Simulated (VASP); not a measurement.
Here is a VASP 6.6.1 calculation.

The input INCAR:

```
SYSTEM = AgPt3
PREC = Accurate ; ENCUT = 500
EDIFF = 1E-7 ; ISMEAR = 1
SIGMA = 0.1 ; LREAL = .False.
LASPH = .True. ; NELM = 120
ALGO = Normal ; ISIF = 3
LWAVE = .False. ; LCHARG = .False.
IBRION = 2 ; NSW = 60
EDIFFG = -0.03 ; GGA_COMPAT = .False.
NELMIN = 4
```

KPOINTS

```
regular mesh
0
Gamma
  5 5 5
  0 0 0
```

File POSCAR:

```
AgPt3
1.0
    3.9000000000      0.0000000000      0.0000000000
    0.0000000000      3.9000000000      0.0000000000
    0.0000000000      0.0000000000      3.9000000000
Ag Pt
1 3
Direct
    0.0000000000      0.0000000000      0.0000000000
    0.0000000000      0.5000000000      0.5000000000
    0.5000000000      0.0000000000      0.5000000000
    0.5000000000      0.5000000000      0.0000000000
```

Potentials or basis: VASP PAW LDA potentials, release 64 (Ag, Pt).

Run with:

```sh
$ cat potpaw_LDA.64/Ag/POTCAR potpaw_LDA.64/Pt/POTCAR > POTCAR
$ mpirun -np 1 vasp_std > vasp.out
```

(1) Predict the relaxed cell.

(2) Estimate the band gap on the k mesh.

(3) What does it give for the relaxed volume?

(4) Estimate the space group after relaxing (to 0.1 Å).

## Answers

(1) a = 3.918 Å, b = 3.918 Å, c = 3.918 Å, α = 90.00°, β = 90.00°, γ = 90.00°.

(2) zero (an odd number of electrons rules out a gap without spin polarisation).

(3) 15.03 Å³/atom.

(4) Pm-3m (No. 221).

Caveat: spin-orbit coupling is left out, which moves the levels of the heavy elements.

Timing: the LDA cell relaxation behind this (4 atoms in its input) needed 37 s on one MPI rank of Intel Xeon 8481C. The host was shared with other jobs.
